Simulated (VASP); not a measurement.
# Cr (P1) in VASP: further runs

The runs below take Cr through single point, with PBE+D3(BJ).

Program: VASP 6.6.1. These are calculated values, not measurements. Logs are shortened: lines on timing, memory, paths and dates and some standing lists are left out, and cuts for length are marked.

### 1 The cell of the first run

The typed cell holds 16 atoms: a = 6.035 Å, b = 6.035 Å, c = 6.035 Å, α = 90.00°, β = 90.00°, γ = 90.00°.

### 2 Single point, PBE+D3(BJ)

File INCAR:

```
SYSTEM = Cr
ALGO = Normal
EDIFF = 1E-7
ENCUT = 520
GGA = PE
ISIF = 2
ISMEAR = -1
IVDW = 12
LASPH = .True.
LCHARG = .False.
LREAL = Auto
LWAVE = .False.
NBANDS = 110
NELM = 80
PREC = Accurate
SIGMA = 0.17
```

File KPOINTS:

```
k-points
0
Gamma
  2 2 2
  0 0 0
```

File POSCAR:

```
Cr
1.0
    6.0346920000      0.0000000000      0.0000000000
    0.0000000000      6.0346920000      0.0000000000
    0.0000000000      0.0000000000      6.0346920000
Cr
16
Direct
   -0.0385272355     -0.0584122603     -0.0142343636
    0.5029254186      0.0105722048     -0.0128092701
   -0.0241768760      0.5160495349     -0.0037118713
   -0.0039770050      0.0074071717      0.5038036738
    0.2729551069      0.2848198384      0.2753578807
    0.5036379653      0.4765446190      0.0158748781
    0.4894367434     -0.0246905724      0.4669335237
    0.7314540659      0.2533849283      0.2693260899
    0.0009113970      0.4720042050      0.5005557864
    0.2204089289      0.7723840753      0.2544288921
    0.2226128525      0.2790366103      0.7400709100
    0.4485233049      0.4729156020      0.4877962289
    0.7469809561      0.7423742587      0.2730379612
    0.7448267451      0.2336656121      0.7181808119
    0.2320416684      0.7448930285      0.7606850524
    0.7465501139      0.7197053304      0.7757479586
```

Potentials or basis: VASP PAW PBE potentials, release 64 (Cr_pv).

On the command line:

```console
$ cat potpaw_PBE.64/Cr_pv/POTCAR > POTCAR
$ mpirun -np 1 vasp_std > vasp.out
```

OUTCAR:

```text
SYSTEM = Cr
   EDIFF = 1E-7
   ENCUT = 520
   GGA = PE
   ISIF = 2
   ISMEAR = -1
   IVDW = 12
   LASPH = .True.
   LREAL = Auto
   NELM = 80
   PREC = Accurate
 IVDW          = 12

 ion  position               nearest neighbor table
   1  0.961  0.942  0.986-  16 2.25  15 2.43  10 2.47  13 2.48   3 2.57  14 2.72   2 2.80   8 2.90
                             4 2.94  11 2.97   4 3.16
   2  0.503  0.011  0.987-  14 2.56  16 2.62   8 2.64  15 2.67  10 2.75   5 2.77  11 2.78  13 2.79
                             1 2.80   6 2.82   7 2.90   7 3.15
   3  0.976  0.516  0.996-  16 2.28  15 2.51  13 2.56   1 2.57  11 2.58  10 2.65   8 2.72  14 2.77
                             5 2.83   6 2.86   9 3.01   9 3.06
   4  0.996  0.007  0.504-  14 2.42  10 2.47  11 2.57   8 2.60  13 2.60  15 2.63   5 2.74   9 2.80
                            16 2.82   1 2.94   7 2.99   7 3.07   1 3.16
   5  0.273  0.285  0.275-  12 2.01   6 2.39   9 2.41   7 2.56   4 2.74   2 2.77   8 2.77  11 2.82
                             3 2.83  10 2.96  10 3.11
   6  0.504  0.477  0.016-   5 2.39   8 2.46  16 2.53  11 2.66  13 2.67  14 2.74  15 2.77   2 2.82
                            10 2.86   3 2.86  12 2.87
   7  0.489  0.975  0.467-  13 2.40  10 2.40   8 2.52   5 2.56  14 2.67  15 2.74  16 2.87   2 2.90
                            11 2.94   4 2.99  12 3.02  12 3.04   4 3.07   2 3.15
   8  0.731  0.253  0.269-   6 2.46   9 2.52   7 2.52  12 2.53   4 2.60   2 2.64  14 2.71   3 2.72
                             5 2.77   1 2.90  13 2.95  13 3.09
   9  0.001  0.472  0.501-  11 2.29   5 2.41  14 2.49   8 2.52  13 2.63  15 2.67  10 2.69  12 2.70
                            16 2.71   4 2.80   3 3.01   3 3.06
  10  0.220  0.772  0.254-   7 2.40   4 2.47   1 2.47   3 2.65  12 2.67   9 2.69   2 2.75   6 2.86
                            13 2.86   5 2.96  15 2.99  15 3.06   5 3.11
  11  0.223  0.279  0.740-   9 2.29  12 2.35   4 2.57   3 2.58   6 2.66   2 2.78  15 2.81   5 2.82
                            14 2.90   7 2.94   1 2.97  14 3.17
  12  0.449  0.473  0.488-   5 2.01  11 2.35   8 2.53  15 2.67  10 2.67  14 2.69   9 2.70  13 2.75
                             6 2.87  16 2.91   7 3.02   7 3.04
  13  0.747  0.742  0.273-   7 2.40   1 2.48   3 2.56   4 2.60   9 2.63   6 2.67  12 2.75   2 2.79
                            10 2.86   8 2.95  16 3.00  16 3.04   8 3.09
  14  0.745  0.234  0.718-   4 2.42   9 2.49   2 2.56   7 2.67  12 2.69   8 2.71   1 2.72   6 2.74
                             3 2.77  11 2.90  16 2.95  16 3.12  11 3.17
  15  0.232  0.745  0.761-   1 2.43   3 2.51   4 2.63   2 2.67  12 2.67   9 2.67   7 2.74   6 2.77
                            11 2.81  16 2.94  10 2.99  10 3.06  16 3.11
  16  0.747  0.720  0.776-   1 2.25   3 2.28   6 2.53   2 2.62   9 2.71   4 2.82   7 2.87  12 2.91
                            15 2.94  14 2.95  13 3.00  13 3.04  15 3.11  14 3.12

  LATTYP: Found a simple cubic cell.
 ALAT       =     6.0346920000

  Lattice vectors:

 A1 = (   6.0346920000,   0.0000000000,   0.0000000000)
 A2 = (   0.0000000000,   6.0346920000,   0.0000000000)
 A3 = (   0.0000000000,   0.0000000000,   6.0346920000)

Analysis of symmetry for initial positions (statically):
=====================================================================
 Subroutine PRICEL returns:
 Original cell was already a primitive cell.

 Routine SETGRP: Setting up the symmetry group for a
 simple cubic supercell.

 Subroutine GETGRP returns: Found  1 space group operations
 (whereof  1 operations were pure point group operations)
 out of a pool of 48 trial point group operations.

The static configuration has the point symmetry C_1 .

Analysis of symmetry for dynamics (positions and initial velocities):
=====================================================================
 Subroutine PRICEL returns:
 Original cell was already a primitive cell.

 Routine SETGRP: Setting up the symmetry group for a
 simple cubic supercell.

 Subroutine GETGRP returns: Found  1 space group operations
 (whereof  1 operations were pure point group operations)
 out of a pool of 48 trial point group operations.

The dynamic configuration has the point symmetry C_1 .

 Subroutine INISYM returns: Found  1 space group operations
 (whereof  1 operations are pure point group operations),
 and found     1 'primitive' translations

----------------------------------------------------------------------------------------

                                     Primitive cell

  volume of cell :     219.7684

  direct lattice vectors                    reciprocal lattice vectors
     6.034692000  0.000000000  0.000000000     0.165708540  0.000000000  0.000000000
[... 54 lines left out ...]
     0.082854270  0.000000000  0.000000000     0.500000000  0.000000000  0.000000000
     0.000000000  0.082854270  0.000000000     0.000000000  0.500000000  0.000000000
     0.000000000  0.000000000  0.082854270     0.000000000  0.000000000  0.500000000

  Length of vectors
     0.082854270  0.082854270  0.082854270

  Shift w.r.t. Gamma in fractional coordinates (k-lattice)
     0.000000000  0.000000000  0.000000000

 Subroutine IBZKPT returns following result:
 ===========================================

 Found      8 irreducible k-points:

 Following reciprocal coordinates:
            Coordinates               Weight
  0.000000  0.000000  0.000000      1.000000
  0.500000  0.000000  0.000000      1.000000
  0.000000  0.500000  0.000000      1.000000
  0.000000  0.000000  0.500000      1.000000
  0.500000  0.500000  0.000000      1.000000
  0.000000  0.500000  0.500000      1.000000
  0.500000  0.000000  0.500000      1.000000
  0.500000  0.500000  0.500000      1.000000
   k-points           NKPTS =      8   k-points in BZ     NKDIM =      8   number of bands    NBANDS=    110
   number of dos      NEDOS =    301   number of ions     NIONS =     16
   total plane-waves  NPLWV = 110592
   dimension x,y,z NGX =    48 NGY =   48 NGZ =   48
   dimension x,y,z NGXF=    96 NGYF=   96 NGZF=   96
   ions per type =              16
   NGX,Y,Z   is equivalent  to a cutoff of  13.22, 13.22, 13.22 a.u.
   NGXF,Y,Z  is equivalent  to a cutoff of  26.45, 26.45, 26.45 a.u.
 SYSTEM =  Cr
   PREC   = accura    normal or accurate (medium, high low for compatibility)
   ISTART =      0    job   : 0-new  1-cont  2-samecut
   ICHARG =      2    charge: 1-file 2-atom 10-const
   ISPIN  =      1    spin polarized calculation?
   LNONCOLLINEAR =      F non collinear calculations
   LSORBIT =      F    spin-orbit coupling
   LASPH  =      T    aspherical Exc in radial PAW
   ENCUT  =  520.0 eV  38.22 Ry    6.18 a.u.  11.22 11.22 11.22*2*pi/ulx,y,z
   NELM   =     80;   NELMIN=  2; NELMDL= -5     # of ELM steps
   EDIFF  = 0.1E-06   stopping-criterion for ELM
   LREAL  =      T    real-space projection
   EDIFFG = 0.1E-05   stopping-criterion for IOM
   NSW    =      0    number of steps for IOM
   IBRION =     -1    ionic relax: 0-MD 1-quasi-New 2-CG
   NFREE  =      0    steps in history (QN), initial steepest desc. (CG)
   ISIF   =      2    stress and relaxation
   ISYM   =      2    0-nonsym 1-usesym 2-fastsym
   POTIM  = 0.5000    time-step for ionic-motion
   TEBEG  =    0.0;   TEEND  =   0.0 temperature during run
   PSTRESS=    0.0 pullay stress
   NELECT =     192.0000    total number of electrons
   NUPDOWN=      -1.0000    fix difference up-down
   EMIN   =  10.00;   EMAX   =-10.00  energy-range for DOS
   EFERMI =   0.00;   METHOD = LEGACY
   ISMEAR =    -1;   SIGMA  =   0.17  broadening in eV -4-tet -1-fermi 0-gaus
   EFERMI_NEDOS =   21; number of points for ismear=-14 and -15
   IALGO  =     38    algorithm
   IMIX   =      4    mixing-type and parameters
     AMIX     =   0.40;   BMIX     =  1.00
     AMIX_MAG =   1.60;   BMIX_MAG =  1.00
  volume/ion in A,a.u.               =      13.74        92.69
  Fermi-wavevector in a.u.,A,eV,Ry     =   1.565021  2.957461 33.324618  2.449290
  Thomas-Fermi vector in A             =   2.667559
   LORBIT       =      0    0 simple, 1 ext, 2 COOP (PROOUT), +10 PAW based schemes
   GGA     = PE    functional components
   LHFCALC =     F    Hartree Fock is set to
   AEXX    =    0.0000 exact exchange contribution
   IVDW    =    12    specifies the selected vdW correction
   LEPSILON=     F    determine dielectric tensor
   LRPA    =     F    only Hartree local field effects (RPA)
 non-spin polarized calculation
  energy-cutoff  :      520.00
  volume of cell :      219.77
 maximum number of plane-waves:      5912
 NGX is ok and might be reduce to    48
   NGX = 23   NGY = 23   NGZ = 23

 number of electron     192.0000013 magnetization

 Free energy of the ion-electron system (eV)
  ---------------------------------------------------
  ext. energy  EPLUGINS =         0.00000000
  ---------------------------------------------------
  free energy    TOTEN  =      -146.79447818 eV

  energy without entropy =     -145.03506293  energy(sigma->0) =     -145.91477055

 E-fermi :   8.6604     XC(G=0): -12.6315

 val. band max:        8.6513627555   @ k =   0.0000   0.0000   0.0000
 cond. band min:       8.6899313764   @ k =   0.0000   0.0000   0.5000
 fundamental gap:      0.0385686209
 Fermi energy:         8.6603616311

 k-point     1 :       0.0000    0.0000    0.0000
  band No.  band energies     occupation
      1     -35.2078      2.00000
      2     -34.7907      2.00000
      3     -34.7727      2.00000
      4     -34.7080      2.00000
      5     -34.6772      2.00000
      6     -34.6721      2.00000
[... 877 lines left out ...]
    107       9.6349      0.00646
    108       9.6873      0.00475
 [bands above 108 left out]

------------------------ aborting loop because EDIFF is reached ----------------------------------------

 Edisp (eV)   -6.61309

 E8    (eV) :    -2.9317

  FORCE on cell =-STRESS in cart. coord.  units (eV):
  Direction    XX          YY          ZZ          XY          YZ          ZX
  --------------------------------------------------------------------------------------
  -------------------------------------------------------------------------------------
  Total     -36.73891   -36.52035   -38.71557     0.41985     0.31778     0.43923
  in kB    -267.83759  -266.24421  -282.24802     3.06082     2.31668     3.20210
  external pressure =     -272.11 kB  Pullay stress =        0.00 kB

 VOLUME and BASIS-vectors are now :
 -----------------------------------------------------------------------------
  energy-cutoff  :      520.00
  volume of cell :      219.77
      direct lattice vectors                 reciprocal lattice vectors
     6.034692000  0.000000000  0.000000000     0.165708540  0.000000000  0.000000000
     0.000000000  6.034692000  0.000000000     0.000000000  0.165708540  0.000000000
     0.000000000  0.000000000  6.034692000     0.000000000  0.000000000  0.165708540

 POSITION                                       TOTAL-FORCE (eV/Angst)
 -----------------------------------------------------------------------------------
      5.80219      5.68219      5.94879         0.704369      2.019146      0.196742
      3.03500      0.06380      5.95739        -0.468202     -0.630282     -0.034333
      5.88879      3.11420      6.01229         0.659893     -1.682209      0.157444
      6.01069      0.04470      3.04030        -0.292167     -0.942699     -0.172930
      1.64720      1.71880      1.66170        -2.036434     -2.000126     -2.000099
      3.03930      2.87580      0.09580        -0.309555      0.958105     -0.500583
[... 8 lines left out ...]
      1.40030      4.49520      4.59050         0.213866      0.586971     -0.172794
      4.50520      4.34320      4.68140        -0.476719      0.631431     -0.598446
 -----------------------------------------------------------------------------------
    total drift:                               -0.006106     -0.001321      0.002007

  FREE ENERGIE OF THE ION-ELECTRON SYSTEM (eV)
  ---------------------------------------------------
  free  energy   TOTEN  =      -153.4075679241 eV

  energy  without entropy=     -151.6481526787  energy(sigma->0) =     -152.52786030
```

Wall time 20 min (1 thread of Intel Xeon Platinum 8488C (Sapphire Rapids), shared host); peak memory 0.4 GiB.

Results:

```
Free energy                : -153.4076 eV
Pressure                   : -27.2 GPa
Largest force              : 3.485 eV/Å
Band gap on the k mesh     : zero (bands 96 and 97 overlap by 0.27 eV)
Dispersion energy per atom : -0.413 eV
```

Forces in eV/Å, atoms in the order of the input:
```
Cr   0.704  2.019  0.197
Cr  -0.468 -0.630 -0.034
Cr   0.660 -1.682  0.157
Cr  -0.292 -0.943 -0.173
Cr  -2.036 -2.000 -2.000
Cr  -0.310  0.958 -0.501
Cr   0.247  0.310  1.250
Cr   0.565 -0.548 -1.291
Cr  -1.259  1.551  0.246
Cr   0.724 -0.579 -0.140
Cr   0.424 -1.515  0.749
Cr   2.402  1.694  1.425
Cr  -0.691  0.228 -0.574
Cr  -0.407 -0.081  1.461
Cr   0.214  0.587 -0.173
Cr  -0.477  0.631 -0.598
```

Caveat: the k points lie up to 0.52 Å⁻¹ apart; the run has no spin polarisation; forces of over 1 eV/Å act on the atoms, so gaps and moduli don't describe the material at rest. Spin polarisation is off, so any magnetic state and its effect on volume and gap are missing.

(Part 1 of 2 ends here.)
